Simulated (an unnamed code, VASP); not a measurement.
## One calculation of Ta4GeIr, two programs

```
Ta Ge Ir
1.0
     3.64841    0.00000    0.00000
    -1.82421    3.15962    0.00000
     0.00000    0.00000    7.41654
Ta Ge Ir
4 1 1
Direct
  0.33333 0.66667 0.75959
  0.33333 0.66667 0.24041
  0.66667 0.33333 0.75959
  0.66667 0.33333 0.24041
  0.00000 0.00000 0.50000
  0.00000 0.00000 0.00000
```

Change from the starting cell: species swapped into the TiCrB4 type (P6/mmm, No. 191).

Alike in both runs: task relaxation of cell and atoms; functional PBE; k mesh 6 × 6 × 4; occupations gaussian, width 0.1 eV; no spin polarisation.

|  | VASP | unnamed code |
| --- | --- | --- |
| version | VASP 6.6.1 | unnamed code |
| potentials or method | VASP PAW PBE potentials, release 64 (Ta_pv, Ge_d, Ir), cutoff 600 eV | scalar-relativistic, plane waves, PAW |
| valence electrons in the cell | 67 | 83 |

The unnamed code gave:

* gap on the k mesh at the Fermi level, each at its own relaxed structure (eV): none
* relaxed volume (Å³/atom): 17.37
* relaxed cell length with the largest relative difference (Å): 4.717

Question: What did VASP give for the same quantities?

Answer: gap on the k mesh at the Fermi level, each at its own relaxed structure (eV): none; relaxed volume (Å³/atom): 17.37; relaxed cell length with the largest relative difference (Å): 4.715.

A gap of «none» marks a metal or a gap that the smearing closes. VASP's potentials hold 67 valence electrons a cell and the unnamed code's 83, so a difference there can come from the potentials and not from the codes.

Neither program's run includes spin-orbit coupling. Noted on VASP's run: the volume moved by over 15 %.

Time and hardware:

|  | VASP | unnamed code |
| --- | --- | --- |
| wall time | not given | 189 s |
| run on | 1 core | 1 thread |
| processor | Intel Xeon 6975P-C (Granite Rapids) | Intel Xeon at 2.5 GHz (Skylake/Cascade Lake) |
| launch command | `mpirun -np 1 vasp_std > vasp.out` | `dft run input.yaml --threads 1 --pin off --max-ram 2560MiB --backend cpu --events-out ev --progress --plain --runs-dir out` |

Each run was timed once on a host shared with other jobs, which can slow it. The unnamed code's time covers its whole relaxation, of 15 steps. The unnamed code was a development build. These times show the scale of the cost.
